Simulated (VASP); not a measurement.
A run of VASP 6.6.1:

File INCAR:

```
PREC = Accurate
ENCUT = 520
EDIFF = 1E-7
ISMEAR = -1
SIGMA = 0.052
LREAL = Auto
LASPH = T
NELM = 100
ALGO = Normal
ISIF = 2
LWAVE = F
LCHARG = F
GGA = PE
NBANDS = 66
```

File KPOINTS:

```
Automatic mesh
0
Gamma
  2 2 2
```

The input POSCAR:

```
ZnAs2C
1.0
    7.0229352620      0.0000000000      0.0000000000
    0.0000000000      7.0229352620      0.0000000000
    0.0000000000      0.0000000000      5.5342151151
Zn As C
4 8 4
Direct
    0.0162822233     -0.0047799102      0.0106286074
    0.0017058394      0.4882199354     -0.0050164295
    0.4961905343     -0.0072666197      0.0019923331
    0.5099263864      0.4988572255      0.0029198359
   -0.0033003294      0.2620918364      0.2942937645
    0.2462443317     -0.0067587125      0.7083860888
   -0.0084241130      0.7497360866      0.2964503486
    0.2527104314      0.4901807964      0.6897184010
    0.4957240627      0.2445911768      0.2947182150
    0.7488998266      0.0068321860      0.6951883727
    0.4993765241      0.7492882682      0.2980970139
    0.7549766305      0.5166412425      0.7153811187
    0.2419707625      0.2672611850      0.4805002958
    0.2518549487      0.7504389267      0.5127278107
    0.7322160618      0.2623507026      0.4971579425
    0.7287806037      0.7772519319      0.5007718244
```

Potentials or basis: VASP PAW PBE potentials, release 64 (Zn, As, C).

Launch:

```bash
$ cat potpaw_PBE.64/Zn/POTCAR potpaw_PBE.64/As/POTCAR potpaw_PBE.64/C/POTCAR > POTCAR
$ mpirun -np 1 vasp_std > vasp.out
```

Hardware: 1 thread of AMD EPYC 9R45 (Zen 5), with other jobs on the host.

Problem. How long does it take, and how much memory?

Solution. It took 4.5 min on 1 thread of AMD EPYC 9R45 (Zen 5), with other jobs on the host, peak memory 0.35 GiB. Counts: scf iterations 19, k points 8.
